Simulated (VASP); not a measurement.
# Ca (Fm-3m) in VASP: notebook

Ca is run at these levels: LDA; tasks: single point, relaxation of cell and atoms.

Program: VASP 6.6.1. These are calculated values, not measurements. Logs are shortened: lines on timing, memory, paths and dates and some standing lists are left out, and cuts for length are marked.

## (1) The cell of the first run

Symmetry: Fm-3m, No. 225, cubic system. Conventional cell: a = 5.338 Å, b = 5.338 Å, c = 5.338 Å, α = 90.00°, β = 90.00°, γ = 90.00°. Within 5.0 Å of Ca (site symmetry m-3m) lie 12 Ca at 3.77 Å.

## (2) Single point, LDA

Input file INCAR:

```
PREC     = Accurate       # precision mode
ENCUT    = 500            # plane-wave cutoff, eV
EDIFF    = 1E-6           # SCF threshold, eV
ISMEAR   = 0              # smearing method
SIGMA    = 0.1            # smearing width, eV
LREAL    = False          # projectors in reciprocal space
LASPH    = True           # aspherical terms in the spheres
NELM     = 120            # most SCF steps
ALGO     = Normal         # electronic algorithm
ISIF     = 2              # what is computed and relaxed
LWAVE    = False          # write WAVECAR
LCHARG   = False          # write CHGCAR
GGA      = CA             # functional
NBANDS   = 11             # bands
GGA_COMPAT= False
```

Input file KPOINTS:

```
regular mesh
0
Gamma
  10 10 10
```

Input file POSCAR:

```
Ca
1.0
    0.0000000000      2.6690292529      2.6690292529
    2.6690292529      0.0000000000      2.6690292529
    2.6690292529      2.6690292529      0.0000000000
Ca
1
Direct
    0.0000000000      0.0000000000      0.0000000000
```

Potentials or basis: VASP PAW LDA potentials, release 64 (Ca_sv).

Run with:

```console
> cat potpaw_LDA.64/Ca_sv/POTCAR > POTCAR
> mpirun -np 1 vasp_std > vasp.out
```

OUTCAR:

```text
PREC = Accurate
   ENCUT = 500
   EDIFF = 1E-6
   ISMEAR = 0
   LREAL = False
   LASPH = True
   NELM = 120
   ISIF = 2
   GGA = CA

 ion  position               nearest neighbor table
   1  0.000  0.000  0.000-

  LATTYP: Found a face centered cubic cell.
 ALAT       =     5.3380585058

  Lattice vectors:

 A1 = (   0.0000000000,   2.6690292529,   2.6690292529)
 A2 = (   2.6690292529,   0.0000000000,   2.6690292529)
 A3 = (   2.6690292529,   2.6690292529,   0.0000000000)

Analysis of symmetry for initial positions (statically):
=====================================================================
 Subroutine PRICEL returns:
 Original cell was already a primitive cell.

 Routine SETGRP: Setting up the symmetry group for a
 face centered cubic supercell.

 Subroutine GETGRP returns: Found 48 space group operations
 (whereof 48 operations were pure point group operations)
 out of a pool of 48 trial point group operations.

The static configuration has the point symmetry O_h .

Analysis of symmetry for dynamics (positions and initial velocities):
=====================================================================
 Subroutine PRICEL returns:
 Original cell was already a primitive cell.

 Routine SETGRP: Setting up the symmetry group for a
 face centered cubic supercell.

 Subroutine GETGRP returns: Found 48 space group operations
 (whereof 48 operations were pure point group operations)
 out of a pool of 48 trial point group operations.

The dynamic configuration has the point symmetry O_h .

 Subroutine INISYM returns: Found 48 space group operations
 (whereof 48 operations are pure point group operations),
 and found     1 'primitive' translations

----------------------------------------------------------------------------------------

                                     Primitive cell

  volume of cell :      38.0268

  direct lattice vectors                    reciprocal lattice vectors
     0.000000000  2.669029253  2.669029253    -0.187334028  0.187334028  0.187334028
     2.669029253  0.000000000  2.669029253     0.187334028 -0.187334028  0.187334028
     2.669029253  2.669029253  0.000000000     0.187334028  0.187334028 -0.187334028

  length of vectors
     3.774577368  3.774577368  3.774577368     0.324472054  0.324472054  0.324472054

  position of ions in fractional coordinates (direct lattice)
     0.000000000  0.000000000  0.000000000

  ion indices of the primitive-cell ions
   primitive index   ion index
                 1           1

----------------------------------------------------------------------------------------

 KPOINTS: regular mesh

Automatic generation of k-mesh.
 Grid dimensions read from file:
 generate k-points for:   10   10   10

 Generating k-lattice:

  Cartesian coordinates                     Fractional coordinates (reciprocal lattice)
    -0.018733403  0.018733403  0.018733403     0.100000000  0.000000000  0.000000000
     0.018733403 -0.018733403  0.018733403     0.000000000  0.100000000  0.000000000
     0.018733403  0.018733403 -0.018733403     0.000000000  0.000000000  0.100000000

  Length of vectors
     0.032447205  0.032447205  0.032447205

  Shift w.r.t. Gamma in fractional coordinates (k-lattice)
     0.000000000  0.000000000  0.000000000

 Subroutine IBZKPT returns following result:
 ===========================================

 Found     47 irreducible k-points:

 Following reciprocal coordinates:
            Coordinates               Weight
  0.000000  0.000000  0.000000      1.000000
  0.100000  0.000000  0.000000      8.000000
  0.200000  0.000000  0.000000      8.000000
  0.300000  0.000000  0.000000      8.000000
  0.400000  0.000000  0.000000      8.000000
  0.500000  0.000000  0.000000      4.000000
[... 16 lines left out ...]
  0.300000  0.300000  0.000000      6.000000
  0.400000  0.300000  0.000000     24.000000
 [... further k-points ...]
   k-points           NKPTS =     47   k-points in BZ     NKDIM =     47   number of bands    NBANDS=     11
   number of dos      NEDOS =    301   number of ions     NIONS =      1
   total plane-waves  NPLWV =  21952
   dimension x,y,z NGX =    28 NGY =   28 NGZ =   28
   dimension x,y,z NGXF=    56 NGYF=   56 NGZF=   56
   ions per type =               1
   NGX,Y,Z   is equivalent  to a cutoff of  12.33, 12.33, 12.33 a.u.
   NGXF,Y,Z  is equivalent  to a cutoff of  24.66, 24.66, 24.66 a.u.
 SYSTEM =  unknown system
   PREC   = accura    normal or accurate (medium, high low for compatibility)
   ISTART =      0    job   : 0-new  1-cont  2-samecut
   ICHARG =      2    charge: 1-file 2-atom 10-const
   ISPIN  =      1    spin polarized calculation?
   LNONCOLLINEAR =      F non collinear calculations
   LSORBIT =      F    spin-orbit coupling
   LASPH  =      T    aspherical Exc in radial PAW
   ENCUT  =  500.0 eV  36.75 Ry    6.06 a.u.   6.88  6.88  6.88*2*pi/ulx,y,z
   NELM   =    120;   NELMIN=  2; NELMDL= -5     # of ELM steps
   EDIFF  = 0.1E-05   stopping-criterion for ELM
   LREAL  =      F    real-space projection
   EDIFFG = 0.1E-04   stopping-criterion for IOM
   NSW    =      0    number of steps for IOM
   IBRION =     -1    ionic relax: 0-MD 1-quasi-New 2-CG
   NFREE  =      0    steps in history (QN), initial steepest desc. (CG)
   ISIF   =      2    stress and relaxation
   ISYM   =      2    0-nonsym 1-usesym 2-fastsym
   POTIM  = 0.5000    time-step for ionic-motion
   TEBEG  =    0.0;   TEEND  =   0.0 temperature during run
   PSTRESS=    0.0 pullay stress
   NELECT =      10.0000    total number of electrons
   NUPDOWN=      -1.0000    fix difference up-down
   EMIN   =  10.00;   EMAX   =-10.00  energy-range for DOS
   EFERMI =   0.00;   METHOD = LEGACY
   ISMEAR =     0;   SIGMA  =   0.10  broadening in eV -4-tet -1-fermi 0-gaus
   EFERMI_NEDOS =   21; number of points for ismear=-14 and -15
   IALGO  =     38    algorithm
   IMIX   =      4    mixing-type and parameters
     AMIX     =   0.40;   BMIX     =  1.00
     AMIX_MAG =   1.60;   BMIX_MAG =  1.00
  volume/ion in A,a.u.               =      38.03       256.62
  Fermi-wavevector in a.u.,A,eV,Ry     =   1.048845  1.982031 14.967453  1.100077
  Thomas-Fermi vector in A             =   2.183784
   LORBIT       =      0    0 simple, 1 ext, 2 COOP (PROOUT), +10 PAW based schemes
   GGA     = CA    functional components
   LHFCALC =     F    Hartree Fock is set to
   AEXX    =    0.0000 exact exchange contribution
   IVDW    =     0    specifies the selected vdW correction
   LEPSILON=     F    determine dielectric tensor
   LRPA    =     F    only Hartree local field effects (RPA)
 non-spin polarized calculation
 Gauss-broadening in eV      SIGMA  =   0.10
  energy-cutoff  :      500.00
  volume of cell :       38.03
 maximum number of plane-waves:       982
   NGX = 13   NGY = 13   NGZ = 13

 number of electron      10.0000003 magnetization

 Free energy of the ion-electron system (eV)
  ---------------------------------------------------
  ext. energy  EPLUGINS =         0.00000000
  ---------------------------------------------------
  free energy    TOTEN  =        -2.20877635 eV

  energy without entropy =       -2.20043390  energy(sigma->0) =       -2.20460513

 E-fermi :   2.2413     XC(G=0):  -8.3082

 val. band max:        2.2275221372   @ k =  -0.3000   0.5000   0.2000
 cond. band min:       2.2696079433   @ k =  -0.3000   0.4000   0.2000
 fundamental gap:      0.0420858061
 Fermi energy:         2.2413157131

 k-point     1 :       0.0000    0.0000    0.0000
  band No.  band energies     occupation
      1     -39.1252      2.00000
      2     -20.3151      2.00000
      3     -20.3151      2.00000
      4     -20.3151      2.00000
      5      -1.9934      2.00000
      6       4.5526      0.00000
      7       4.5526      0.00000
      8       4.5526      0.00000
      9       5.7588      0.00000
     10       5.7588      0.00000
     11      11.8707      0.00000

 k-point     2 :       0.1000    0.0000    0.0000
  band No.  band energies     occupation
      1     -39.1229      2.00000
      2     -20.3357      2.00000
      3     -20.3178      2.00000
      4     -20.3178      2.00000
      5      -1.8060      2.00000
      6       4.3595      0.00000
      7       4.6233      0.00000
      8       4.6233      0.00000
      9       5.6994      0.00000
     10       5.6994      0.00000
     11      12.1029      0.00000

 k-point     3 :       0.2000    0.0000    0.0000
  band No.  band energies     occupation
      1     -39.1170      2.00000
      2     -20.3890      2.00000
      3     -20.3249      2.00000
      4     -20.3249      2.00000
      5      -1.2665      2.00000
      6       3.8879      0.00000
      7       4.7242      0.00000
      8       4.7242      0.00000
      9       5.6735      0.00000
     10       5.6735      0.00000
     11      11.0924      0.00000

 k-point     4 :       0.3000    0.0000    0.0000
  band No.  band energies     occupation
      1     -39.1096      2.00000
      2     -20.4541      2.00000
      3     -20.3337      2.00000
      4     -20.3337      2.00000
      5      -0.4469      2.00000
      6       3.3024      0.00000
      7       4.6440      0.00000
      8       4.6440      0.00000
      9       5.9444      0.00000
     10       5.9444      0.00000
     11       9.5303      0.00000
[... 239 lines left out ...]
 k-point    22 :      -0.2000    0.2000    0.0000
  band No.  band energies     occupation
      1     -39.1071      2.00000
      2     -20.4438      2.00000
      3     -20.3733      2.00000
      4     -20.3328      2.00000
      5      -0.1658      2.00000
      6       3.3856      0.00000
      7       4.1405      0.00000
      8       5.0736      0.00000
      9       5.3035      0.00000
     10       6.4826      0.00000
     11      10.0074      0.00000

 k-point    23 :       0.3000    0.3000    0.0000
  band No.  band energies     occupation
      1     -39.1045      2.00000
      2     -20.4475      2.00000
      3     -20.3649      2.00000
      4     -20.3649      2.00000
      5       0.0189      2.00000
      6       3.1681      0.00000
      7       4.0889      0.00000
      8       5.5323      0.00000
      9       5.5323      0.00000
     10       6.2481      0.00000
     11      10.9729      0.00000

 k-point    24 :       0.4000    0.3000    0.0000
  band No.  band energies     occupation
      1     -39.0998      2.00000
      2     -20.4753      2.00000
      3     -20.3800      2.00000
      4     -20.3735      2.00000
      5       0.6875      2.00000
      6       2.9353      0.00000
      7       3.7232      0.00000
      8       5.6561      0.00000
      9       6.0121      0.00000
     10       6.4837      0.00000
     11       9.4833      0.00000

 [... further k-points ...]
[... 5 lines left out ...]
  --------------------------------------------------------------------------------------
  -------------------------------------------------------------------------------------
  Total       -0.0011668     -0.0011668     -0.0011668     -0.0000000     -0.0000000      0.0000000
  in kB       -0.0491601     -0.0491601     -0.0491601     -0.0000000     -0.0000000      0.0000000
  external PRESSURE =      -0.0491601 kB  Pullay stress =       0.0000000 kB

 VOLUME and BASIS-vectors are now :
 -----------------------------------------------------------------------------
  energy-cutoff  :      500.00
  volume of cell :       38.03
      direct lattice vectors                 reciprocal lattice vectors
     0.000000000  2.669029253  2.669029253    -0.187334028  0.187334028  0.187334028
     2.669029253  0.000000000  2.669029253     0.187334028 -0.187334028  0.187334028
     2.669029253  2.669029253  0.000000000     0.187334028  0.187334028 -0.187334028

 POSITION                                       TOTAL-FORCE (eV/Angst)
 -----------------------------------------------------------------------------------
      0.00000      0.00000      0.00000         0.000000      0.000000      0.000000
 -----------------------------------------------------------------------------------
    total drift:                               -0.000000     -0.000000     -0.000000

  FREE ENERGIE OF THE ION-ELECTRON SYSTEM (eV)
  ---------------------------------------------------
  free  energy   TOTEN  =        -2.2087763548 eV

  energy  without entropy=       -2.2004339007  energy(sigma->0) =       -2.20460513
```

Run time: 12 s. Hardware: 1 thread of Intel Xeon 8481C, shared host; peak memory 0.15 GiB.

What came out:

- Free energy: -2.2088 eV
- Pressure: 0.0 GPa
- Band gap on the k mesh: zero (bands 5 and 6 overlap by 0.08 eV)

Levels at points of the mesh, in eV from the Fermi level:
| k point | band 1 | band 2 | band 3 | band 4 | band 5 | band 6 | band 7 | band 8 | band 9 | band 10 |
| --- | --- | --- | --- | --- | --- | --- | --- | --- | --- | --- |
| (0.00, 0.00, 0.00) | -41.37 | -22.56 | -22.56 | -22.56 | -4.23 | 2.31 | 2.31 | 2.31 | 3.52 | 3.52 |
| (0.50, 0.00, 0.00) | -41.34 | -22.77 | -22.58 | -22.58 | -1.12 | -0.04 | 2.19 | 2.19 | 4.30 | 4.30 |
| (0.50, 0.50, 0.00) | -41.34 | -22.75 | -22.63 | -22.63 | -0.63 | 0.39 | 1.18 | 4.29 | 4.50 | 4.50 |

## (3) Relaxation of cell and atoms, LDA

This run uses another cell than the first one, of 43.93 Å³/atom.

Input file INCAR:

```
PREC = Accurate
ENCUT = 500
EDIFF = 1E-7
ISMEAR = 0
SIGMA = 0.1
LREAL = False
LASPH = True
NELM = 120
ALGO = Normal
ISIF = 3
LWAVE = False
LCHARG = False
GGA = CA
IBRION = 2
NSW = 100
EDIFFG = -0.002
GGA_COMPAT = False
NELMIN = 4
```

Input file KPOINTS:

```
Automatic mesh
0
Gamma
  10 10 10
```

Input file POSCAR:

```
Ca
1.0
    0.0000000000      2.8005000000      2.8005000000
    2.8005000000      0.0000000000      2.8005000000
    2.8005000000      2.8005000000      0.0000000000
Ca
1
Direct
    0.0000000000      0.0000000000      0.0000000000
```

Potentials or basis: VASP PAW LDA potentials, release 64 (Ca_sv).

Run with:

```console
> cat potpaw_LDA.64/Ca_sv/POTCAR > POTCAR
> mpirun -np 1 vasp_std > vasp.out
```

Wall time 72 s (1 thread of Intel Xeon (Emerald Rapids), shared host); peak memory 0.16 GiB.

It converged, with:

| Property | Result |
| --- | --- |
| Free energy | -2.2098 eV |
| Relaxed volume | 38.05 Å³/atom |
| Relaxed cell | a = 3.775 Å, b = 3.775 Å, c = 3.775 Å, α = 60.00°, β = 60.00°, γ = 60.00° |
| Space group after relaxing (to 0.1 Å) | Fm-3m (No. 225) |
| Energy gained by relaxing | 44.5 meV/atom |
| Ionic steps | 4 |
| Pressure after relaxing | 0.0 GPa |
| Band gap on the k mesh | zero (bands 5 and 6 overlap by 0.08 eV) |

Step by step:
```
step  energy change (eV)  largest force (eV/Å)  pressure (GPa)  volume (Å³)
   1              0.0000                0.0000           -2.21        43.93
   2             -0.0380                0.0000           -0.96        40.19
   3             -0.0444                0.0000           -0.12        38.30
   4             -0.0445                0.0000            0.01        38.05
```

Final structure:
```
Ca
1.0
     0.00000    2.66965    2.66965
     2.66965    0.00000    2.66965
     2.66965    2.66965    0.00000
Ca
1
Cartesian
  2.6697 2.6697 0.0000
```

Levels at points of the mesh, in eV from the Fermi level:
| k point | band 1 | band 2 | band 3 | band 4 | band 5 | band 6 | band 7 | band 8 | band 9 |
| --- | --- | --- | --- | --- | --- | --- | --- | --- | --- |
| (0.00, 0.00, 0.00) | -41.37 | -22.56 | -22.56 | -22.56 | -4.23 | 2.31 | 2.31 | 2.31 | 3.52 |
| (0.50, 0.00, 0.00) | -41.34 | -22.77 | -22.59 | -22.59 | -1.12 | -0.04 | 2.19 | 2.19 | 4.30 |
| (0.50, 0.50, 0.00) | -41.34 | -22.76 | -22.63 | -22.63 | -0.63 | 0.39 | 1.18 | 4.29 | 4.50 |

LDA usually gives volumes a few per cent too small. Zero-point motion and thermal expansion aren't in these numbers.

The gap in the log of VASP goes by the Fermi energy; the results here count the filled bands.